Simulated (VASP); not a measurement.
# TiGe4W (F-43m) in VASP: single point with PBE

Aim: the single point of TiGe4W with PBE.

All numbers are computed with VASP 6.6.1; they aren't measurements. Logs are shortened: lines on timing, memory, paths and dates and some standing lists are left out, and cuts for length are marked.

### Step 1. The cell of the first run

The structure is cubic, space group F-43m (No. 216). The conventional cell has a = 7.448 Å, b = 7.448 Å, c = 7.448 Å, α = 90.00°, β = 90.00°, γ = 90.00°. Ti (site symmetry -43m) has 12 Ge at 3.09 Å and 4 W at 3.23 Å within 4.1 Å. Within 3.5 Å of Ge (site symmetry 3m) lie 6 Ge at 2.63 to 2.64 Å and 3 Ti at 3.09 Å and 3 W at 3.09 Å. W (site symmetry -43m) has 12 Ge at 3.09 Å and 4 Ti at 3.23 Å within 4.1 Å.

The cell was generated, and may not be a known phase.

### Step 2. Single point, PBE

The input, INCAR:

```
ALGO = Normal
EDIFF = 1E-6
ENCUT = 500
GGA = PE
GGA_COMPAT = F
ISIF = 2
ISMEAR = 0
LASPH = T
LCHARG = F
LREAL = F
LWAVE = F
NBANDS = 50
NELM = 120
PREC = Accurate
SIGMA = 0.2
```

The input, KPOINTS:

```
k-points
0
Gamma
  4 4 4
```

The input, POSCAR:

```
TiGe4W
1.0
    0.0000000000      3.7239110435      3.7239110435
    3.7239110435      0.0000000000      3.7239110435
    3.7239110435      3.7239110435      0.0000000000
Ti Ge W
1 4 1
Direct
    0.0000000000      0.0000000000      0.0000000000
    0.3747513518      0.3747513518      0.3747513518
    0.3747513518      0.3747513518      0.8757459446
    0.3747513518      0.8757459446      0.3747513518
    0.8757459446      0.3747513518      0.3747513518
    0.7500000000      0.7500000000      0.7500000000
```

Potentials or basis: VASP PAW PBE potentials, release 64 (Ti_sv, Ge_d, W_sv).

The run is started by

```sh
$ cat potpaw_PBE.64/Ti_sv/POTCAR potpaw_PBE.64/Ge_d/POTCAR potpaw_PBE.64/W_sv/POTCAR > POTCAR
$ mpirun -np 1 vasp_std > vasp.out
```

OUTCAR:

```text
EDIFF = 1E-6
   ENCUT = 500
   GGA = PE
   ISIF = 2
   ISMEAR = 0
   LASPH = T
   LREAL = F
   NELM = 120
   PREC = Accurate

 ion  position               nearest neighbor table
   1  0.000  0.000  0.000-
   2  0.375  0.375  0.375-   3 2.63   4 2.63   5 2.63   5 2.64   4 2.64   3 2.64   6 3.09   6 3.09
                             6 3.09
   3  0.375  0.375  0.876-   2 2.63   4 2.63   5 2.63   4 2.64   5 2.64   2 2.64   6 3.09   6 3.09
                             6 3.09
   4  0.375  0.876  0.375-   2 2.63   3 2.63   5 2.63   5 2.64   3 2.64   2 2.64   6 3.09   6 3.09
                             6 3.09
   5  0.876  0.375  0.375-   2 2.63   3 2.63   4 2.63   4 2.64   3 2.64   2 2.64   6 3.09   6 3.09
                             6 3.09
   6  0.750  0.750  0.750-   2 3.09   3 3.09   4 3.09   2 3.09   3 3.09   5 3.09   2 3.09   4 3.09
                             5 3.09   3 3.09   4 3.09   5 3.09

  LATTYP: Found a face centered cubic cell.
 ALAT       =     7.4478220870

  Lattice vectors:

 A1 = (   0.0000000000,   3.7239110435,   3.7239110435)
 A2 = (   3.7239110435,   0.0000000000,   3.7239110435)
 A3 = (   3.7239110435,   3.7239110435,   0.0000000000)

Analysis of symmetry for initial positions (statically):
=====================================================================
 Subroutine PRICEL returns:
 Original cell was already a primitive cell.

 Routine SETGRP: Setting up the symmetry group for a
 face centered cubic supercell.

 Subroutine GETGRP returns: Found 24 space group operations
 (whereof 24 operations were pure point group operations)
 out of a pool of 48 trial point group operations.

The static configuration has the point symmetry T_d .

Analysis of symmetry for dynamics (positions and initial velocities):
=====================================================================
 Subroutine PRICEL returns:
 Original cell was already a primitive cell.

 Routine SETGRP: Setting up the symmetry group for a
 face centered cubic supercell.

 Subroutine GETGRP returns: Found 24 space group operations
 (whereof 24 operations were pure point group operations)
 out of a pool of 48 trial point group operations.

The dynamic configuration has the point symmetry T_d .

 Subroutine INISYM returns: Found 24 space group operations
 (whereof 24 operations are pure point group operations),
 and found     1 'primitive' translations

----------------------------------------------------------------------------------------

                                     Primitive cell

  volume of cell :     103.2828

  direct lattice vectors                    reciprocal lattice vectors
     0.000000000  3.723911043  3.723911043    -0.134267439  0.134267439  0.134267439
     3.723911043  0.000000000  3.723911043     0.134267439 -0.134267439  0.134267439
     3.723911043  3.723911043  0.000000000     0.134267439  0.134267439 -0.134267439

  length of vectors
     5.266405503  5.266405503  5.266405503     0.232558027  0.232558027  0.232558027

  position of ions in fractional coordinates (direct lattice)
     0.000000000  0.000000000  0.000000000
     0.374751352  0.374751352  0.374751352
     0.374751352  0.374751352  0.875745945
     0.374751352  0.875745945  0.374751352
     0.875745945  0.374751352  0.374751352
     0.750000000  0.750000000  0.750000000

  ion indices of the primitive-cell ions
   primitive index   ion index
                 1           1
                 2           2
                 3           3
                 4           4
                 5           5
                 6           6

----------------------------------------------------------------------------------------

 KPOINTS: k-points

Automatic generation of k-mesh.
 Grid dimensions read from file:
 generate k-points for:    4    4    4

 Generating k-lattice:

  Cartesian coordinates                     Fractional coordinates (reciprocal lattice)
    -0.033566860  0.033566860  0.033566860     0.250000000  0.000000000  0.000000000
     0.033566860 -0.033566860  0.033566860     0.000000000  0.250000000  0.000000000
     0.033566860  0.033566860 -0.033566860     0.000000000  0.000000000  0.250000000

  Length of vectors
     0.058139507  0.058139507  0.058139507

  Shift w.r.t. Gamma in fractional coordinates (k-lattice)
     0.000000000  0.000000000  0.000000000

 Subroutine IBZKPT returns following result:
 ===========================================

 Found      8 irreducible k-points:

 Following reciprocal coordinates:
            Coordinates               Weight
  0.000000  0.000000  0.000000      1.000000
  0.250000  0.000000  0.000000      8.000000
  0.500000  0.000000  0.000000      4.000000
  0.250000  0.250000  0.000000      6.000000
  0.500000  0.250000  0.000000     24.000000
 -0.250000  0.250000  0.000000     12.000000
  0.500000  0.500000  0.000000      3.000000
 -0.250000  0.500000  0.250000      6.000000
   k-points           NKPTS =      8   k-points in BZ     NKDIM =      8   number of bands    NBANDS=     50
   number of dos      NEDOS =    301   number of ions     NIONS =      6
   total plane-waves  NPLWV =  64000
   dimension x,y,z NGX =    40 NGY =   40 NGZ =   40
   dimension x,y,z NGXF=    80 NGYF=   80 NGZF=   80
   ions per type =               1   4   1
   NGX,Y,Z   is equivalent  to a cutoff of  12.63, 12.63, 12.63 a.u.
   NGXF,Y,Z  is equivalent  to a cutoff of  25.25, 25.25, 25.25 a.u.
 SYSTEM =  unknown system
   PREC   = accura    normal or accurate (medium, high low for compatibility)
   ISTART =      0    job   : 0-new  1-cont  2-samecut
   ICHARG =      2    charge: 1-file 2-atom 10-const
   ISPIN  =      1    spin polarized calculation?
   LNONCOLLINEAR =      F non collinear calculations
   LSORBIT =      F    spin-orbit coupling
   LASPH  =      T    aspherical Exc in radial PAW
   ENCUT  =  500.0 eV  36.75 Ry    6.06 a.u.   9.60  9.60  9.60*2*pi/ulx,y,z
   NELM   =    120;   NELMIN=  2; NELMDL= -5     # of ELM steps
   EDIFF  = 0.1E-05   stopping-criterion for ELM
   LREAL  =      F    real-space projection
   EDIFFG = 0.1E-04   stopping-criterion for IOM
   NSW    =      0    number of steps for IOM
   IBRION =     -1    ionic relax: 0-MD 1-quasi-New 2-CG
   NFREE  =      0    steps in history (QN), initial steepest desc. (CG)
   ISIF   =      2    stress and relaxation
   ISYM   =      2    0-nonsym 1-usesym 2-fastsym
   POTIM  = 0.5000    time-step for ionic-motion
   TEBEG  =    0.0;   TEEND  =   0.0 temperature during run
   PSTRESS=    0.0 pullay stress
   NELECT =      82.0000    total number of electrons
   NUPDOWN=      -1.0000    fix difference up-down
   EMIN   =  10.00;   EMAX   =-10.00  energy-range for DOS
   EFERMI =   0.00;   METHOD = LEGACY
   ISMEAR =     0;   SIGMA  =   0.20  broadening in eV -4-tet -1-fermi 0-gaus
   EFERMI_NEDOS =   21; number of points for ismear=-14 and -15
   IALGO  =     38    algorithm
   IMIX   =      4    mixing-type and parameters
     AMIX     =   0.40;   BMIX     =  1.00
     AMIX_MAG =   1.60;   BMIX_MAG =  1.00
  volume/ion in A,a.u.               =      17.21       116.16
  Fermi-wavevector in a.u.,A,eV,Ry     =   1.515899  2.864633 31.265488  2.297949
  Thomas-Fermi vector in A             =   2.625361
   LORBIT       =      0    0 simple, 1 ext, 2 COOP (PROOUT), +10 PAW based schemes
   GGA     = PE    functional components
   LHFCALC =     F    Hartree Fock is set to
   AEXX    =    0.0000 exact exchange contribution
   IVDW    =     0    specifies the selected vdW correction
   LEPSILON=     F    determine dielectric tensor
   LRPA    =     F    only Hartree local field effects (RPA)
 non-spin polarized calculation
 Gauss-broadening in eV      SIGMA  =   0.20
  energy-cutoff  :      500.00
  volume of cell :      103.28
 maximum number of plane-waves:      2685
 NGX is ok and might be reduce to    40

 number of electron      82.0000051 magnetization

 Free energy of the ion-electron system (eV)
  ---------------------------------------------------
  ext. energy  EPLUGINS =         0.00000000
  ---------------------------------------------------
  free energy    TOTEN  =       -34.70860132 eV

  energy without entropy =      -34.61100378  energy(sigma->0) =      -34.65980255

 E-fermi :   8.6123     XC(G=0): -11.9532

 val. band max:        8.5708200187   @ k =   0.0000   0.0000   0.0000
 cond. band min:       8.6730884277   @ k =   0.2500   0.2500   0.0000
 fundamental gap:      0.1022684090
 Fermi energy:         8.6123069655

 k-point     1 :       0.0000    0.0000    0.0000
  band No.  band energies     occupation
      1     -65.7519      2.00000
      2     -48.8946      2.00000
      3     -29.8976      2.00000
      4     -29.8976      2.00000
      5     -29.8976      2.00000
      6     -25.1473      2.00000
[... 42 lines left out ...]
     49      11.5288      0.00000
     50      11.5294      0.00000

 k-point     2 :       0.2500    0.0000    0.0000
  band No.  band energies     occupation
      1     -65.7518      2.00000
      2     -48.8946      2.00000
      3     -29.8979      2.00000
      4     -29.8977      2.00000
      5     -29.8977      2.00000
      6     -25.1477      2.00000
[... 42 lines left out ...]
     49      11.2617      0.00000
     50      12.2809      0.00000

 k-point     3 :       0.5000    0.0000    0.0000
  band No.  band energies     occupation
      1     -65.7518      2.00000
      2     -48.8946      2.00000
      3     -29.8982      2.00000
      4     -29.8978      2.00000
      5     -29.8978      2.00000
      6     -25.1481      2.00000
[... 42 lines left out ...]
     49      11.1604      0.00000
     50      11.1604      0.00000

 k-point     4 :       0.2500    0.2500    0.0000
  band No.  band energies     occupation
      1     -65.7518      2.00000
      2     -48.8946      2.00000
      3     -29.8979      2.00000
      4     -29.8979      2.00000
      5     -29.8978      2.00000
      6     -25.1478      2.00000
[... 151 lines left out ...]
 k-point     7 :       0.5000    0.5000    0.0000
  band No.  band energies     occupation
      1     -65.7518      2.00000
      2     -48.8945      2.00000
      3     -29.8981      2.00000
      4     -29.8981      2.00000
      5     -29.8979      2.00000
      6     -25.1484      2.00000
[... 42 lines left out ...]
     49      11.0386      0.00000
     50      11.2647      0.00000

 k-point     8 :      -0.2500    0.5000    0.2500
  band No.  band energies     occupation
      1     -65.7518      2.00000
      2     -48.8946      2.00000
      3     -29.8984      2.00000
      4     -29.8981      2.00000
      5     -29.8977      2.00000
      6     -25.1481      2.00000
[... 42 lines left out ...]
     49      11.2825      0.00000
     50      11.6515      0.00000

------------------------ aborting loop because EDIFF is reached ----------------------------------------

  FORCE on cell =-STRESS in cart. coord.  units (eV):
  Direction    XX          YY          ZZ          XY          YZ          ZX
  --------------------------------------------------------------------------------------
  -------------------------------------------------------------------------------------
  Total       -0.0088368     -0.0088368     -0.0088368      0.0000000      0.0000000      0.0000000
  in kB       -0.1370817     -0.1370817     -0.1370817      0.0000000      0.0000000      0.0000000
  external PRESSURE =      -0.1370817 kB  Pullay stress =       0.0000000 kB

 VOLUME and BASIS-vectors are now :
 -----------------------------------------------------------------------------
  energy-cutoff  :      500.00
  volume of cell :      103.28
      direct lattice vectors                 reciprocal lattice vectors
     0.000000000  3.723911043  3.723911043    -0.134267439  0.134267439  0.134267439
     3.723911043  0.000000000  3.723911043     0.134267439 -0.134267439  0.134267439
     3.723911043  3.723911043  0.000000000     0.134267439  0.134267439 -0.134267439

 POSITION                                       TOTAL-FORCE (eV/Angst)
 -----------------------------------------------------------------------------------
      0.00000      0.00000      0.00000        -0.000000     -0.000000     -0.000000
      2.79108      2.79108      2.79108        -0.007380     -0.007380     -0.007380
      4.65674      4.65674      2.79108         0.007380      0.007380     -0.007380
      4.65674      2.79108      4.65674         0.007380     -0.007380      0.007380
      2.79108      4.65674      4.65674        -0.007380      0.007380      0.007380
      5.58587      5.58587      5.58587        -0.000000     -0.000000     -0.000000
 -----------------------------------------------------------------------------------
    total drift:                               -0.000000     -0.000000     -0.000000

  FREE ENERGIE OF THE ION-ELECTRON SYSTEM (eV)
  ---------------------------------------------------
  free  energy   TOTEN  =       -34.7086013231 eV

  energy  without entropy=      -34.6110037811  energy(sigma->0) =      -34.65980255
```

Run time: 49 s. Hardware: 1 thread of Intel Xeon 8481C, shared host; peak memory 0.26 GiB.

Results:

| Item | Value |
| --- | --- |
| Free energy | -34.7086 eV |
| Pressure | 0.0 GPa |
| Largest force | 0.013 eV/Å |
| Band gap on the k mesh | zero (bands 41 and 42 overlap by 0.83 eV) |

Forces on the atoms (eV/Å):
```
Ti   0.000  0.000  0.000
Ge  -0.007 -0.007 -0.007
Ge   0.007  0.007 -0.007
Ge   0.007 -0.007  0.007
Ge  -0.007  0.007  0.007
W    0.000  0.000  0.000
```

Levels at points of the mesh, in eV from the Fermi level:
| k point | band 39 | band 40 | band 41 | band 42 | band 43 | band 44 |
| --- | --- | --- | --- | --- | --- | --- |
| (0.00, 0.00, 0.00) | -1.45 | -0.04 | -0.04 | -0.04 | 1.11 | 1.11 |
| (0.50, 0.00, 0.00) | -0.42 | -0.42 | 0.32 | 0.32 | 0.36 | 0.66 |
| (0.50, 0.50, 0.00) | -1.22 | -0.82 | -0.51 | -0.51 | 1.10 | 1.10 |

Caveat: the k points lie up to 0.37 Å⁻¹ apart, too coarse for converged energies and pressures of a metal; spin-orbit coupling is left out, which moves the levels of the heavy elements.

The gap in the log of VASP goes by the Fermi energy; the results here count the filled bands.